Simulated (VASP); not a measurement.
# Ti (P6_3/mmc) in VASP: a series of runs

The runs below take Ti through single point, with r2SCAN.

Everything below comes from runs of VASP 6.6.1. Logs are shortened: lines on timing, memory, paths and dates and some standing lists are left out, and cuts for length are marked.

## (1) The cell of the first run

It takes space group P6_3/mmc (No. 194, hexagonal). The conventional cell has a = 3.044 Å, b = 3.044 Å, c = 9.732 Å, α = 90.00°, β = 90.00°, γ = 120.00°. Within 4.0 Å of Ti (site symmetry -3m) lie 12 Ti at 3.00 to 3.04 Å. Within 4.0 Å of Ti (site symmetry -6m2) lie 12 Ti at 3.00 to 3.04 Å.

## (2) Single point, r2SCAN (19.52 Å³/atom)

The input, POSCAR:

```
Ti
1.0
    3.0439070745      0.0000000000      0.0000000000
   -1.5219535372      2.6361008533      0.0000000000
    0.0000000000      0.0000000000      9.7317855448
Ti
4
Direct
    0.0000000000      0.0000000000      0.0000000000
    1.0000000000      0.0000000000      0.5000000000
    0.3333333333      0.6666666667      0.2500000000
    0.6666666667      0.3333333333      0.7500000000
```

The input, INCAR.step1:

```
ALGO = Normal ; EDIFF = 1E-4
ENCUT = 520 ; GGA = PE
ISMEAR = -1 ; LASPH = T
LCHARG = F ; LREAL = F
LWAVE = T ; NBANDS = 32
NELM = 60 ; PREC = Accurate
SIGMA = 0.1
```

The input, INCAR.step2:

```
ALGO = Normal ; EDIFF = 1E-6
ENCUT = 520 ; ISIF = 2
ISMEAR = -1 ; ISTART = 1
LASPH = T ; LCHARG = F
LMIXTAU = T ; LREAL = F
LWAVE = F ; METAGGA = R2SCAN
NBANDS = 32 ; NELM = 60
PREC = Accurate ; SIGMA = 0.1
```

The input, KPOINTS:

```
k-points
0
Gamma
  14 14 4
```

Potentials or basis: VASP PAW PBE potentials, release 64 (Ti_sv).

The run is started by

```console
cat potpaw_PBE.64/Ti_sv/POTCAR > POTCAR
cp INCAR.step1 INCAR
mpirun -np 1 vasp_std > vasp.out
cp INCAR.step2 INCAR
mpirun -np 1 vasp_std > vasp.out
```

OUTCAR:

```text
EDIFF = 1E-6
   ENCUT = 520
   ISIF = 2
   ISMEAR = -1
   ISTART = 1
   LASPH = T
   LREAL = F
   METAGGA = R2SCAN
   NELM = 60
   PREC = Accurate

 ion  position               nearest neighbor table
   1  0.000  0.000  0.000-
   2  0.000  0.000  0.500-
   3  0.333  0.667  0.250-
   4  0.667  0.333  0.750-

  LATTYP: Found a hexagonal cell.
 ALAT       =     3.0439070745
 C/A-ratio  =     3.1971362156

  Lattice vectors:

 A1 = (   3.0439070745,   0.0000000000,   0.0000000000)
 A2 = (  -1.5219535372,   2.6361008533,   0.0000000000)
 A3 = (   0.0000000000,   0.0000000000,   9.7317855448)

Analysis of symmetry for initial positions (statically):
=====================================================================
 Subroutine PRICEL returns:
 Original cell was already a primitive cell.

 Routine SETGRP: Setting up the symmetry group for a
 hexagonal supercell.

 Subroutine GETGRP returns: Found 24 space group operations
 (whereof 12 operations were pure point group operations)
 out of a pool of 24 trial point group operations.

The static configuration has the point symmetry D_3d.
 The point group associated with its full space group is D_6h.

Analysis of symmetry for dynamics (positions and initial velocities):
=====================================================================
 Subroutine PRICEL returns:
 Original cell was already a primitive cell.

 Routine SETGRP: Setting up the symmetry group for a
 hexagonal supercell.

 Subroutine GETGRP returns: Found 24 space group operations
 (whereof 12 operations were pure point group operations)
 out of a pool of 24 trial point group operations.

The dynamic configuration has the point symmetry D_3d.
 The point group associated with its full space group is D_6h.

 Subroutine INISYM returns: Found 24 space group operations
 (whereof 12 operations are pure point group operations),
 and found     1 'primitive' translations

----------------------------------------------------------------------------------------

                                     Primitive cell

  volume of cell :      78.0883

  direct lattice vectors                    reciprocal lattice vectors
     3.043907074  0.000000000  0.000000000     0.328525141  0.189674078  0.000000000
    -1.521953537  2.636100853  0.000000000     0.000000000  0.379348157  0.000000000
     0.000000000  0.000000000  9.731785545     0.000000000  0.000000000  0.102756066

  length of vectors
     3.043907074  3.043907074  9.731785545     0.379348157  0.379348157  0.102756066

  position of ions in fractional coordinates (direct lattice)
     0.000000000  0.000000000  0.000000000
     0.000000000  0.000000000  0.500000000
     0.333333333  0.666666667  0.250000000
     0.666666667  0.333333333  0.750000000

  ion indices of the primitive-cell ions
   primitive index   ion index
                 1           1
                 2           2
                 3           3
                 4           4

----------------------------------------------------------------------------------------

 KPOINTS: k-points

Automatic generation of k-mesh.
 Grid dimensions read from file:
 generate k-points for:   14   14    4

 Generating k-lattice:

  Cartesian coordinates                     Fractional coordinates (reciprocal lattice)
     0.023466081  0.013548148  0.000000000     0.071428571  0.000000000  0.000000000
     0.000000000  0.027096297  0.000000000     0.000000000  0.071428571  0.000000000
     0.000000000  0.000000000  0.025689017     0.000000000  0.000000000  0.250000000

  Length of vectors
     0.027096297  0.027096297  0.025689017

  Shift w.r.t. Gamma in fractional coordinates (k-lattice)
     0.000000000  0.000000000  0.000000000

 Subroutine IBZKPT returns following result:
 ===========================================

 Found     72 irreducible k-points:

 Following reciprocal coordinates:
            Coordinates               Weight
  0.000000  0.000000  0.000000      1.000000
  0.071429  0.000000  0.000000      6.000000
  0.142857 -0.000000  0.000000      6.000000
  0.214286 -0.000000  0.000000      6.000000
  0.285714 -0.000000  0.000000      6.000000
  0.357143 -0.000000  0.000000      6.000000
[... 16 lines left out ...]
  0.285714  0.285714  0.000000      6.000000
  0.357143  0.285714  0.000000      6.000000
 [... further k-points ...]
   k-points           NKPTS =     72   k-points in BZ     NKDIM =     72   number of bands    NBANDS=     32
   number of dos      NEDOS =    301   number of ions     NIONS =      4
   total plane-waves  NPLWV =  41472
   dimension x,y,z NGX =    24 NGY =   24 NGZ =   72
   dimension x,y,z NGXF=    48 NGYF=   48 NGZF=  144
   ions per type =               4
   NGX,Y,Z   is equivalent  to a cutoff of  13.11, 13.11, 12.30 a.u.
   NGXF,Y,Z  is equivalent  to a cutoff of  26.22, 26.22, 24.60 a.u.
 SYSTEM =  unknown system
   PREC   = accura    normal or accurate (medium, high low for compatibility)
   ISTART =      1    job   : 0-new  1-cont  2-samecut
   ICHARG =      0    charge: 1-file 2-atom 10-const
   ISPIN  =      1    spin polarized calculation?
   LNONCOLLINEAR =      F non collinear calculations
   LSORBIT =      F    spin-orbit coupling
   LASPH  =      T    aspherical Exc in radial PAW
   ENCUT  =  520.0 eV  38.22 Ry    6.18 a.u.   5.66  5.66 18.09*2*pi/ulx,y,z
   NELM   =     60;   NELMIN=  2; NELMDL=  0     # of ELM steps
   EDIFF  = 0.1E-05   stopping-criterion for ELM
   LREAL  =      F    real-space projection
   EDIFFG = 0.1E-04   stopping-criterion for IOM
   NSW    =      0    number of steps for IOM
   IBRION =     -1    ionic relax: 0-MD 1-quasi-New 2-CG
   NFREE  =      0    steps in history (QN), initial steepest desc. (CG)
   ISIF   =      2    stress and relaxation
   ISYM   =      2    0-nonsym 1-usesym 2-fastsym
   POTIM  = 0.5000    time-step for ionic-motion
   TEBEG  =    0.0;   TEEND  =   0.0 temperature during run
   PSTRESS=    0.0 pullay stress
   NELECT =      48.0000    total number of electrons
   NUPDOWN=      -1.0000    fix difference up-down
   EMIN   =  10.00;   EMAX   =-10.00  energy-range for DOS
   EFERMI =   0.00;   METHOD = LEGACY
   ISMEAR =    -1;   SIGMA  =   0.10  broadening in eV -4-tet -1-fermi 0-gaus
   EFERMI_NEDOS =   21; number of points for ismear=-14 and -15
   IALGO  =     38    algorithm
   IMIX   =      4    mixing-type and parameters
     AMIX     =   0.40;   BMIX     =  1.00
     AMIX_MAG =   1.60;   BMIX_MAG =  1.00
  volume/ion in A,a.u.               =      19.52       131.74
  Fermi-wavevector in a.u.,A,eV,Ry     =   1.391959  2.630422 26.361985  1.937551
  Thomas-Fermi vector in A             =   2.515748
   LORBIT       =      0    0 simple, 1 ext, 2 COOP (PROOUT), +10 PAW based schemes
   METAGGA = R2SCAN    functional components
   LHFCALC =     F    Hartree Fock is set to
   AEXX    =    0.0000 exact exchange contribution
   IVDW    =     0    specifies the selected vdW correction
   LEPSILON=     F    determine dielectric tensor
   LRPA    =     F    only Hartree local field effects (RPA)
 non-spin polarized calculation
  energy-cutoff  :      520.00
  volume of cell :       78.09
 maximum number of plane-waves:      2125
 NGX is ok and might be reduce to    24

 number of electron      48.0000008 magnetization

 Free energy of the ion-electron system (eV)
  ---------------------------------------------------
  ext. energy  EPLUGINS =         0.00000000
  ---------------------------------------------------
  free energy    TOTEN  =       -51.42341046 eV

  energy without entropy =      -51.22684106  energy(sigma->0) =      -51.32512576

 E-fermi :   7.1112     XC(G=0): -11.8203

 val. band max:        7.1105963230   @ k =   0.0714   0.0000   0.0000
 cond. band min:       7.1122757073   @ k =   0.0714   0.0000   0.2500
 fundamental gap:      0.0016793843
 Fermi energy:         7.1112310781

 k-point     1 :       0.0000    0.0000    0.0000
  band No.  band energies     occupation
      1     -52.2591      2.00000
      2     -52.2277      2.00000
      3     -52.2011      2.00000
      4     -52.1694      2.00000
      5     -27.6663      2.00000
      6     -27.4331      2.00000
[... 24 lines left out ...]
     31       8.2807      0.00002
     32       8.2807      0.00002

 k-point     2 :       0.0714    0.0000    0.0000
  band No.  band energies     occupation
      1     -52.2559      2.00000
      2     -52.2254      2.00000
      3     -52.1987      2.00000
      4     -52.1679      2.00000
      5     -27.6583      2.00000
      6     -27.4360      2.00000
[... 24 lines left out ...]
     31       8.3029      0.00001
     32       8.3590      0.00001

 k-point     3 :       0.1429   -0.0000    0.0000
  band No.  band energies     occupation
      1     -52.2466      2.00000
      2     -52.2187      2.00000
      3     -52.1921      2.00000
      4     -52.1640      2.00000
      5     -27.6355      2.00000
      6     -27.4484      2.00000
[... 24 lines left out ...]
     31       8.5013      0.00000
     32       8.5849      0.00000

 k-point     4 :       0.2143   -0.0000    0.0000
  band No.  band energies     occupation
      1     -52.2328      2.00000
      2     -52.2091      2.00000
      3     -52.1825      2.00000
      4     -52.1586      2.00000
      5     -27.6007      2.00000
      6     -27.4799      2.00000
[... 24 lines left out ...]
     31       8.7465      0.00000
     32       8.7574      0.00000

 k-point     5 :       0.2857   -0.0000    0.0000
  band No.  band energies     occupation
      1     -52.2168      2.00000
      2     -52.1984      2.00000
      3     -52.1718      2.00000
      4     -52.1533      2.00000
      5     -27.5622      2.00000
      6     -27.5319      2.00000
[... 584 lines left out ...]
     31       9.3509      0.00000
     32       9.4632      0.00000

 k-point    22 :       0.3571    0.2143    0.0000
  band No.  band energies     occupation
      1     -52.1787      2.00000
      2     -52.1761      2.00000
      3     -52.1494      2.00000
      4     -52.1468      2.00000
      5     -27.5985      2.00000
      6     -27.5477      2.00000
[... 24 lines left out ...]
     31       9.2647      0.00000
     32       9.8173      0.00000

 k-point    23 :       0.2857    0.2857    0.0000
  band No.  band energies     occupation
      1     -52.1777      2.00000
      2     -52.1755      2.00000
      3     -52.1489      2.00000
      4     -52.1468      2.00000
      5     -27.5815      2.00000
      6     -27.5254      2.00000
[... 24 lines left out ...]
     31       9.4711      0.00000
     32       9.6260      0.00000

 k-point    24 :       0.3571    0.2857    0.0000
  band No.  band energies     occupation
      1     -52.1745      2.00000
      2     -52.1741      2.00000
      3     -52.1474      2.00000
      4     -52.1470      2.00000
      5     -27.5758      2.00000
      6     -27.5134      2.00000
[... 24 lines left out ...]
     31       9.4673      0.00000
     32       9.7028      0.00000

 [... further k-points ...]

------------------------ aborting loop because EDIFF is reached ----------------------------------------

  FORCE on cell =-STRESS in cart. coord.  units (eV):
  Direction    XX          YY          ZZ          XY          YZ          ZX
  --------------------------------------------------------------------------------------
  -------------------------------------------------------------------------------------
  Total       -5.1533271     -5.1533271     -4.9429640     -0.0000000      0.0000000      0.0000000
  in kB     -105.7334374   -105.7334374   -101.4173103     -0.0000000      0.0000000      0.0000000
  external PRESSURE =    -104.2947283 kB  Pullay stress =       0.0000000 kB

 VOLUME and BASIS-vectors are now :
 -----------------------------------------------------------------------------
  energy-cutoff  :      520.00
  volume of cell :       78.09
      direct lattice vectors                 reciprocal lattice vectors
     3.043907074  0.000000000  0.000000000     0.328525141  0.189674078  0.000000000
    -1.521953537  2.636100853  0.000000000     0.000000000  0.379348157  0.000000000
     0.000000000  0.000000000  9.731785545     0.000000000  0.000000000  0.102756066

 POSITION                                       TOTAL-FORCE (eV/Angst)
 -----------------------------------------------------------------------------------
      0.00000      0.00000      0.00000         0.000000      0.000000      0.000000
      0.00000      0.00000      4.86589         0.000000      0.000000      0.000000
     -0.00000      1.75740      2.43295        -0.000000      0.000000     -0.000000
      1.52195      0.87870      7.29884         0.000000     -0.000000      0.000000
 -----------------------------------------------------------------------------------
    total drift:                               -0.000000      0.000000      0.000000

  FREE ENERGIE OF THE ION-ELECTRON SYSTEM (eV)
  ---------------------------------------------------
  free  energy   TOTEN  =       -51.4234104579 eV

  energy  without entropy=      -51.2268410640  energy(sigma->0) =      -51.32512576
```

It took 8.2 min on 1 thread of Intel Xeon 8259CL, shared host; peak memory 0.28 GiB.

What came out:

```yaml
Free_energy: -51.4234 eV
Pressure: -10.4 GPa
Band_gap_on_the_k_mesh: zero (bands 24 and 25 overlap by 1.17 eV)
```

Levels at points of the mesh, in eV from the Fermi level:
```tsv
k point	band 20	band 21	band 22	band 23	band 24	band 25	band 26	band 27	band 28	band 29
(0.00, 0.00, 0.00)	-2.50	0.09	0.15	0.31	0.74	0.74	0.78	0.78	0.93	1.06
(0.50, 0.00, 0.00)	-1.84	-1.28	-1.10	-0.98	-0.30	0.18	0.71	1.04	1.07	1.72
(0.00, 0.00, 0.50)	-3.03	-0.04	-0.04	0.66	0.66	0.86	0.86	0.86	0.86	0.97
(0.50, 0.00, 0.50)	-2.10	-1.32	-1.32	-0.42	-0.42	0.68	0.68	1.00	1.00	1.14
```

Caveat: the cell stands under tension; the PAW data sets were made with another functional, which shifts forces and pressure a little.

## (3) Single point, r2SCAN

This run uses another cell than the first one, of 17.43 Å³/atom.

The input, POSCAR:

```
Ti
1.0
    2.9310645470      0.0000000000      0.0000000000
   -1.4655322735      2.5383763578      0.0000000000
    0.0000000000      0.0000000000      9.3710126135
Ti
4
Direct
    0.0000000000      0.0000000000      0.0000000000
    1.0000000000      0.0000000000      0.5000000000
    0.3333333333      0.6666666667      0.2500000000
    0.6666666667      0.3333333333      0.7500000000
```

The input, INCAR.step1:

```
ALGO = Normal ; EDIFF = 1E-4
ENCUT = 520 ; GGA = PE
ISMEAR = -1 ; LASPH = True
LCHARG = False ; LREAL = False
LWAVE = True ; NBANDS = 32
NELM = 60 ; PREC = Accurate
SIGMA = 0.1
```

The input, INCAR.step2:

```
ALGO = Normal ; EDIFF = 1E-6
ENCUT = 520 ; ISIF = 2
ISMEAR = -1 ; ISTART = 1
LASPH = True ; LCHARG = False
LMIXTAU = True ; LREAL = False
LWAVE = False ; METAGGA = R2SCAN
NBANDS = 32 ; NELM = 60
PREC = Accurate ; SIGMA = 0.1
```

The input, KPOINTS:

```
k-points
0
Gamma
  16 16 5
```

Potentials or basis: VASP PAW PBE potentials, release 64 (Ti_sv).

The run is started by

```console
cat potpaw_PBE.64/Ti_sv/POTCAR > POTCAR
cp INCAR.step1 INCAR
mpirun -np 1 vasp_std > vasp.out
cp INCAR.step2 INCAR
mpirun -np 1 vasp_std > vasp.out
```

Wall time 9.5 min (1 thread of Intel Xeon 8259CL, shared host); peak memory 0.3 GiB.

The run converged. Its results:

- Free energy: -51.7063 eV
- Pressure: 0.4 GPa
- Band gap on the k mesh: zero (bands 24 and 25 overlap by 1.26 eV)

Levels at points of the mesh, in eV from the Fermi level:
```
           k point  band 22  band 23  band 24  band 25  band 26  band 27
(0.00, 0.00, 0.00)     0.15     0.57     0.80     0.80     0.86     0.86
(0.50, 0.00, 0.00)    -1.27    -1.11    -0.24     0.16     0.76     1.22
```

Caveat: the PAW data sets were made with another functional, which shifts forces and pressure a little.
